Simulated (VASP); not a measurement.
# Al3Cl (Immm) in VASP: single point with PBE

Aim: the single point of Al3Cl with PBE.

Everything below comes from runs of VASP 6.6.1. Logs are shortened: lines on timing, memory, paths and dates and some standing lists are left out, and cuts for length are marked.

### 1 The cell of the first run

Symmetry: Immm, No. 71, orthorhombic system. The conventional cell has a = 4.779 Å, b = 7.755 Å, c = 9.016 Å, α = 90.00°, β = 90.00°, γ = 90.00°. Within 3.5 Å of Al (site symmetry m) lie 7 Al at 2.62 to 3.13 Å and 3 Cl at 3.09 to 3.34 Å. Within 3.2 Å of Al (site symmetry mm2) lie 3 Cl at 2.43 to 3.17 Å and 6 Al at 2.62 to 2.91 Å. Cl (site symmetry mmm) has 10 Al at 2.43 to 3.09 Å within 3.2 Å. Cl (site symmetry mmm) has 16 Al at 3.17 to 3.78 Å and 2 Cl at 3.88 Å within 4.2 Å.

The cell was generated, and may not be a known phase.

### 2 Single point, PBE

The input, INCAR:

```
ALGO = Normal
EDIFF = 1E-6
ENCUT = 500
GGA = PE
GGA_COMPAT = False
ISIF = 2
ISMEAR = 0
LASPH = True
LCHARG = False
LREAL = False
LWAVE = False
NBANDS = 26
NELM = 120
PREC = Accurate
SIGMA = 0.2
```

The input, KPOINTS:

```
k-points
0
Gamma
  4 4 4
```

The input, POSCAR:

```
Al3Cl
1.0
   -2.3893320204      4.5077839031      3.8774257384
    2.3893320204     -4.5077839031      3.8774257384
    2.3893320204      4.5077839031     -3.8774257384
Al Cl
6 2
Direct
    0.6676310696      0.3280396939      0.3395913757
    0.9884483182      0.3280396939      0.6604086243
    0.0115516818      0.6719603061      0.3395913757
    0.3323689304      0.6719603061      0.6604086243
    0.7303441860      0.0000000000      0.7303441860
    0.2696558140      0.0000000000      0.2696558140
    0.0000000000      0.0000000000      0.0000000000
    0.5000000000      0.5000000000      0.0000000000
```

Potentials or basis: VASP PAW PBE potentials, release 64 (Al, Cl).

Launch:

```console
$ cat potpaw_PBE.64/Al/POTCAR potpaw_PBE.64/Cl/POTCAR > POTCAR
$ mpirun -np 1 vasp_std > vasp.out
```

OUTCAR:

```text
EDIFF = 1E-6
   ENCUT = 500
   GGA = PE
   ISIF = 2
   ISMEAR = 0
   LASPH = True
   LREAL = False
   NELM = 120
   PREC = Accurate

 ion  position               nearest neighbor table
   1  0.668  0.328  0.340-   6 2.62   3 2.67   2 2.89   5 2.91   5 2.91   4 3.13   4 3.13
   2  0.988  0.328  0.660-   5 2.62   4 2.67   1 2.89   6 2.91   6 2.91   3 3.13   3 3.13
   3  0.012  0.672  0.340-   6 2.62   1 2.67   4 2.89   5 2.91   5 2.91   2 3.13   2 3.13
   4  0.332  0.672  0.660-   5 2.62   2 2.67   3 2.89   6 2.91   6 2.91   1 3.13   1 3.13
   5  0.730  0.000  0.730-   7 2.43   4 2.62   2 2.62   1 2.91   3 2.91   3 2.91   1 2.91
   6  0.270  0.000  0.270-   7 2.43   1 2.62   3 2.62   4 2.91   2 2.91   2 2.91   4 2.91
   7  0.000  0.000  0.000-   6 2.43   5 2.43
   8  0.500  0.500  0.000-

  LATTYP: Found a body centered orthorhombic cell.
 ALAT       =     4.7786640408
 B/A-ratio  =     1.6228074229
 C/A-ratio  =     1.8866293444

  Lattice vectors:

 A1 = (   2.3893320204,  -4.5077839031,  -3.8774257384)
 A2 = (  -2.3893320204,  -4.5077839031,   3.8774257384)
 A3 = (  -2.3893320204,   4.5077839031,  -3.8774257384)

Analysis of symmetry for initial positions (statically):
=====================================================================
 Subroutine PRICEL returns:
 Original cell was already a primitive cell.

 Routine SETGRP: Setting up the symmetry group for a
 body centered orthorhombic supercell.

 Subroutine GETGRP returns: Found  8 space group operations
 (whereof  8 operations were pure point group operations)
 out of a pool of  8 trial point group operations.

The static configuration has the point symmetry D_2h.

Analysis of symmetry for dynamics (positions and initial velocities):
=====================================================================
 Subroutine PRICEL returns:
 Original cell was already a primitive cell.

 Routine SETGRP: Setting up the symmetry group for a
 body centered orthorhombic supercell.

 Subroutine GETGRP returns: Found  8 space group operations
 (whereof  8 operations were pure point group operations)
 out of a pool of  8 trial point group operations.

The dynamic configuration has the point symmetry D_2h.

 Subroutine INISYM returns: Found  8 space group operations
 (whereof  8 operations are pure point group operations),
 and found     1 'primitive' translations

----------------------------------------------------------------------------------------

                                     Primitive cell

  volume of cell :     167.0487

  direct lattice vectors                    reciprocal lattice vectors
    -2.389332020  4.507783903  3.877425738     0.000000000  0.110919248  0.128951535
     2.389332020 -4.507783903  3.877425738     0.209263508  0.000000000  0.128951535
     2.389332020  4.507783903 -3.877425738     0.209263508  0.110919248  0.000000000

  length of vectors
     6.408077214  6.408077214  6.408077214     0.170092851  0.245804219  0.236842343

  position of ions in fractional coordinates (direct lattice)
     0.667631070  0.328039694  0.339591376
     0.988448318  0.328039694  0.660408624
     0.011551682  0.671960306  0.339591376
     0.332368930  0.671960306  0.660408624
     0.730344186  0.000000000  0.730344186
     0.269655814  0.000000000  0.269655814
     0.000000000  0.000000000  0.000000000
     0.500000000  0.500000000  0.000000000

  ion indices of the primitive-cell ions
   primitive index   ion index
                 1           1
                 2           2
                 3           3
                 4           4
                 5           5
                 6           6
                 7           7
                 8           8

----------------------------------------------------------------------------------------

 KPOINTS: k-points

Automatic generation of k-mesh.
 Grid dimensions read from file:
 generate k-points for:    4    4    4

 Generating k-lattice:

  Cartesian coordinates                     Fractional coordinates (reciprocal lattice)
     0.000000000  0.027729812  0.032237884     0.250000000  0.000000000  0.000000000
     0.052315877  0.000000000  0.032237884     0.000000000  0.250000000  0.000000000
     0.052315877  0.027729812  0.000000000     0.000000000  0.000000000  0.250000000

  Length of vectors
     0.042523213  0.061451055  0.059210586

  Shift w.r.t. Gamma in fractional coordinates (k-lattice)
     0.000000000  0.000000000  0.000000000

 Subroutine IBZKPT returns following result:
 ===========================================

 Found     18 irreducible k-points:

 Following reciprocal coordinates:
            Coordinates               Weight
  0.000000  0.000000  0.000000      1.000000
  0.250000  0.000000 -0.000000      4.000000
  0.500000  0.000000 -0.000000      2.000000
 -0.000000  0.250000  0.000000      4.000000
  0.250000  0.250000 -0.000000      8.000000
  0.500000  0.250000  0.000000      8.000000
[... 10 lines left out ...]
 -0.250000 -0.250000  0.250000      2.000000
  0.500000  0.500000  0.500000      1.000000
   k-points           NKPTS =     18   k-points in BZ     NKDIM =     18   number of bands    NBANDS=     26
   number of dos      NEDOS =    301   number of ions     NIONS =      8
   total plane-waves  NPLWV = 110592
   dimension x,y,z NGX =    48 NGY =   48 NGZ =   48
   dimension x,y,z NGXF=    96 NGYF=   96 NGZF=   96
   ions per type =               6   2
   NGX,Y,Z   is equivalent  to a cutoff of  12.45, 12.45, 12.45 a.u.
   NGXF,Y,Z  is equivalent  to a cutoff of  24.91, 24.91, 24.91 a.u.
 SYSTEM =  unknown system
   PREC   = accura    normal or accurate (medium, high low for compatibility)
   ISTART =      0    job   : 0-new  1-cont  2-samecut
   ICHARG =      2    charge: 1-file 2-atom 10-const
   ISPIN  =      1    spin polarized calculation?
   LNONCOLLINEAR =      F non collinear calculations
   LSORBIT =      F    spin-orbit coupling
   LASPH  =      T    aspherical Exc in radial PAW
   ENCUT  =  500.0 eV  36.75 Ry    6.06 a.u.  11.68 11.68 11.68*2*pi/ulx,y,z
   NELM   =    120;   NELMIN=  2; NELMDL= -5     # of ELM steps
   EDIFF  = 0.1E-05   stopping-criterion for ELM
   LREAL  =      F    real-space projection
   EDIFFG = 0.1E-04   stopping-criterion for IOM
   NSW    =      0    number of steps for IOM
   IBRION =     -1    ionic relax: 0-MD 1-quasi-New 2-CG
   NFREE  =      0    steps in history (QN), initial steepest desc. (CG)
   ISIF   =      2    stress and relaxation
   ISYM   =      2    0-nonsym 1-usesym 2-fastsym
   POTIM  = 0.5000    time-step for ionic-motion
   TEBEG  =    0.0;   TEEND  =   0.0 temperature during run
   PSTRESS=    0.0 pullay stress
   NELECT =      32.0000    total number of electrons
   NUPDOWN=      -1.0000    fix difference up-down
   EMIN   =  10.00;   EMAX   =-10.00  energy-range for DOS
   EFERMI =   0.00;   METHOD = LEGACY
   ISMEAR =     0;   SIGMA  =   0.20  broadening in eV -4-tet -1-fermi 0-gaus
   EFERMI_NEDOS =   21; number of points for ismear=-14 and -15
   IALGO  =     38    algorithm
   IMIX   =      4    mixing-type and parameters
     AMIX     =   0.40;   BMIX     =  1.00
     AMIX_MAG =   1.60;   BMIX_MAG =  1.00
  volume/ion in A,a.u.               =      20.88       140.91
  Fermi-wavevector in a.u.,A,eV,Ry     =   0.943721  1.783375 12.117486  0.890610
  Thomas-Fermi vector in A             =   2.071456
   LORBIT       =      0    0 simple, 1 ext, 2 COOP (PROOUT), +10 PAW based schemes
   GGA     = PE    functional components
   LHFCALC =     F    Hartree Fock is set to
   AEXX    =    0.0000 exact exchange contribution
   IVDW    =     0    specifies the selected vdW correction
   LEPSILON=     F    determine dielectric tensor
   LRPA    =     F    only Hartree local field effects (RPA)
 non-spin polarized calculation
 Gauss-broadening in eV      SIGMA  =   0.20
  energy-cutoff  :      500.00
  volume of cell :      167.05
 maximum number of plane-waves:      4258
 NGX is ok and might be reduce to    48

 number of electron      31.9999996 magnetization

 Free energy of the ion-electron system (eV)
  ---------------------------------------------------
  ext. energy  EPLUGINS =         0.00000000
  ---------------------------------------------------
  free energy    TOTEN  =       -25.86107592 eV

  energy without entropy =      -25.83247562  energy(sigma->0) =      -25.84677577

 E-fermi :   5.1954     XC(G=0):  -9.2554

 val. band max:        5.1875760351   @ k =  -0.2500   0.2500   0.2500
 cond. band min:       5.2044306077   @ k =  -0.0000   0.5000   0.0000
 fundamental gap:      0.0168545726
 Fermi energy:         5.1954492043

 k-point     1 :       0.0000    0.0000    0.0000
  band No.  band energies     occupation
      1     -11.6149      2.00000
      2      -9.7837      2.00000
      3      -2.6630      2.00000
      4      -2.6159      2.00000
      5      -0.3372      2.00000
      6      -0.2587      2.00000
[... 18 lines left out ...]
     25      10.9630      0.00000
     26      11.0905      0.00000

 k-point     2 :       0.2500    0.0000   -0.0000
  band No.  band energies     occupation
      1     -11.6091      2.00000
      2      -9.7847      2.00000
      3      -3.0272      2.00000
      4      -2.3953      2.00000
      5      -0.7639      2.00000
      6      -0.2656      2.00000
[... 18 lines left out ...]
     25       9.9325      0.00000
     26      10.2679      0.00000

 k-point     3 :       0.5000    0.0000   -0.0000
  band No.  band energies     occupation
      1     -11.6032      2.00000
      2      -9.7857      2.00000
      3      -3.2008      2.00000
      4      -2.3875      2.00000
      5      -0.8017      2.00000
      6      -0.3016      2.00000
[... 398 lines left out ...]
 k-point    17 :      -0.2500   -0.2500    0.2500
  band No.  band energies     occupation
      1     -11.6037      2.00000
      2      -9.7840      2.00000
      3      -3.2825      2.00000
      4      -2.3055      2.00000
      5      -0.3143      2.00000
      6      -0.2270      2.00000
[... 18 lines left out ...]
     25       9.6140      0.00000
     26      10.2724      0.00000

 k-point    18 :       0.5000    0.5000    0.5000
  band No.  band energies     occupation
      1     -11.5961      2.00000
      2      -9.7751      2.00000
      3      -3.7244      2.00000
      4      -1.7868      2.00000
      5      -0.4247      2.00000
      6      -0.4202      2.00000
[... 18 lines left out ...]
     25       9.2103      0.00000
     26       9.6836      0.00000

------------------------ aborting loop because EDIFF is reached ----------------------------------------

  FORCE on cell =-STRESS in cart. coord.  units (eV):
  Direction    XX          YY          ZZ          XY          YZ          ZX
  --------------------------------------------------------------------------------------
  -------------------------------------------------------------------------------------
  Total        0.0763280      0.4006356     -0.1234651      0.0000000      0.0000000     -0.0000000
  in kB        0.7320682      3.8425285     -1.1841633      0.0000000      0.0000000     -0.0000000
  external PRESSURE =       1.1301445 kB  Pullay stress =       0.0000000 kB

 VOLUME and BASIS-vectors are now :
 -----------------------------------------------------------------------------
  energy-cutoff  :      500.00
  volume of cell :      167.05
      direct lattice vectors                 reciprocal lattice vectors
    -2.389332020  4.507783903  3.877425738     0.000000000  0.110919248  0.128951535
     2.389332020 -4.507783903  3.877425738     0.209263508  0.000000000  0.128951535
     2.389332020  4.507783903 -3.877425738     0.209263508  0.110919248  0.000000000

 POSITION                                       TOTAL-FORCE (eV/Angst)
 -----------------------------------------------------------------------------------
      0.00000      3.06161      2.54390        -0.000000      0.061107      0.037300
      0.00000      5.95396      2.54390        -0.000000     -0.061107      0.037300
      2.38933     -1.44617      1.33353         0.000000      0.061107     -0.037300
      2.38933      1.44617      1.33353         0.000000     -0.061107     -0.037300
      0.00000      6.58447      0.00000        -0.000000      0.000311     -0.000000
      0.00000      2.43110      0.00000        -0.000000     -0.000311     -0.000000
      0.00000      0.00000      0.00000        -0.000000     -0.000000     -0.000000
      0.00000      0.00000      3.87743        -0.000000     -0.000000     -0.000000
 -----------------------------------------------------------------------------------
    total drift:                                0.000000     -0.000000      0.000000

  FREE ENERGIE OF THE ION-ELECTRON SYSTEM (eV)
  ---------------------------------------------------
  free  energy   TOTEN  =       -25.8610759217 eV

  energy  without entropy=      -25.8324756188  energy(sigma->0) =      -25.84677577
```

Wall time 2.3 min (1 thread of Intel Xeon (Emerald Rapids), shared host); peak memory 0.33 GiB.

What came out:

| Property | Result |
| --- | --- |
| Free energy | -25.8611 eV |
| Pressure | 0.1 GPa |
| Largest force | 0.072 eV/Å |
| Band gap on the k mesh | zero (bands 16 and 17 overlap by 0.60 eV) |

Forces in eV/Å, atoms in the order of the input:
```
Al   0.000  0.061  0.037
Al   0.000 -0.061  0.037
Al   0.000  0.061 -0.037
Al   0.000 -0.061 -0.037
Al   0.000  0.000  0.000
Al   0.000  0.000  0.000
Cl   0.000  0.000  0.000
Cl   0.000  0.000  0.000
```

Caveat: the k points lie up to 0.37 Å⁻¹ apart, too coarse for converged energies and pressures of a metal.
